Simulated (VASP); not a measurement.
Set up this calculation in VASP 6.6.1, as the native input.

```
Task                   : single point
Functional             : PBE
Potentials or basis    : VASP PAW PBE potentials, release 64 (B, P)
Cutoff                 : 500 eV
k mesh                 : 6 × 4 × 6
Occupations            : gaussian, width 0.1 eV
Spin                   : no spin polarisation
Dipole correction      : no
Further INCAR settings : ALGO = Normal; EDIFF = 1e-06; NBANDS = 16
```

The structure of BP (hm.eB) lies in POSCAR:

```
BP
1.0
    3.1564802706      0.0000000000      0.0000000000
    0.0000000000      4.4639371588      0.0000000000
    0.0000000000      0.0000000000      3.2644825092
B P
2 2
Direct
    0.0000000000      0.0000000000      0.0000000000
    0.5000000000      0.5000000000      0.5000121000
    0.5000000000      0.2500000000      0.0000000000
    0.0000000000      0.7500000000      0.5000121000
```

One way to write it, as run:

INCAR

```
  PREC = Accurate
  ENCUT = 500
  EDIFF = 1E-6
  ISMEAR = 0
  SIGMA = 0.1
  LREAL = False
  LASPH = True
  NELM = 120
  ALGO = Normal
  ISIF = 2
  LWAVE = False
  LCHARG = False
  GGA = PE
  NBANDS = 16
  GGA_COMPAT = False
```

KPOINTS

```
Automatic mesh
0
Gamma
  6 4 6
```

Potentials or basis: VASP PAW PBE potentials, release 64 (B, P).

The run is started by

```console
$ cat potpaw_PBE.64/B/POTCAR potpaw_PBE.64/P/POTCAR > POTCAR
$ mpirun -np 1 vasp_std > vasp.out
```

It gave:

- Pressure: 3.8 GPa
- Largest force: 0.272 eV/Å
- Band gap on the k mesh: 0.89 eV

It took 46 s on 1 thread of Intel Xeon 8259CL, on a shared host, peak memory 0.16 GiB.
